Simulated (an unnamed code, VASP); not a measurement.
Al2H: VASP beside the unnamed code

Contents of INCAR:

```
SYSTEM = Al2H
  ALGO = Normal
  EDIFF = 1E-6
  EDIFFG = -0.01
  ENCUT = 600
  GGA = PE
  IBRION = 2
  ISIF = 3
  ISMEAR = 0
  LASPH = .TRUE.
  LCHARG = .FALSE.
  LREAL = .FALSE.
  LWAVE = .FALSE.
  NELM = 100
  NSW = 100
  PREC = Accurate
  SIGMA = 0.1
```

Contents of KPOINTS:

```
k-points
0
G
  16 16 16
  0 0 0
```

File POSCAR:

```
Al2H
1.0
   -1.9268940558      1.9268940558      3.2067603281
    1.9268940558     -1.9268940558      3.2067603281
    1.9268940558      1.9268940558     -3.2067603281
Al H
2 1
Direct
    0.7321441543      0.7321441543      0.0000000000
    0.2678558457      0.2678558457      0.0000000000
    0.0000000000      0.0000000000      0.0000000000
```

Input for the unnamed code:

```yaml
crystal:
  lattice:
    - [-1.9268940558, 1.9268940558, 3.2067603281]
    - [1.9268940558, -1.9268940558, 3.2067603281]
    - [1.9268940558, 1.9268940558, -3.2067603281]
  atoms:
    - { symbol: Al, position: [0.7321441543, 0.7321441543, 0.0] }
    - { symbol: Al, position: [0.2678558457, 0.2678558457, 0.0] }
    - { symbol: H, position: [0.0, 0.0, 0.0] }
basis:
  ecutwfc: 420
kpoints:
  mp_grid: { grid: [16, 16, 16] }
hamiltonian:
  xc: pbe
scf:
  occupations: { method: gaussian, width: 0.1 }
output:
  forces: true
  stress: true
  eigenvalues: true
relax:
  adjacent_minimum: "off"
  f_tol: 0.01
  max_steps: 80
  cell: { stress_tol: 0.05 }
```

Alike in both runs: task relaxation of cell and atoms; functional PBE; k mesh 16 × 16 × 16; occupations gaussian, width 0.1 eV; no spin polarisation.

|  | VASP | unnamed code |
| --- | --- | --- |
| version | VASP 6.6.1 | unnamed code |
| potentials or method | VASP PAW PBE potentials, release 64 (Al, H), cutoff 600 eV | scalar-relativistic, plane waves, PAW |
| valence electrons in the cell | 7 | 7 |

The unnamed code gave:

```
gap on the k mesh at the Fermi level, each at its own relaxed structure (eV) : none
relaxed volume (Å³/atom)                                                     : 18.74
relaxed cell length with the largest relative difference (Å)                 : 4.786
```

Q: Estimate VASP's values.

A: gap on the k mesh at the Fermi level, each at its own relaxed structure (eV): none; relaxed volume (Å³/atom): 18.72; relaxed cell length with the largest relative difference (Å): 4.781.

A gap of «none» marks a metal or a gap that the smearing closes.

Noted on VASP's run: the volume moved by over 15 %.

How long it took:

|  | VASP | unnamed code |
| --- | --- | --- |
| wall time | not given | 60 s |
| run on | 1 core | 1 thread |
| processor | Intel Xeon 6975P-C (Granite Rapids) | Intel Xeon 6975P-C (Granite Rapids) |
| launch command | `mpirun -np 1 vasp_std > vasp.out` | `dft run input.yaml --threads 1 --pin off --max-ram 2560MiB --backend cpu --events-out ev --progress --plain --runs-dir out` |

Each time is that of a single run on a host shared with other jobs, which can slow it. The unnamed code's time covers its whole relaxation, of 14 steps. The unnamed code was a development build.
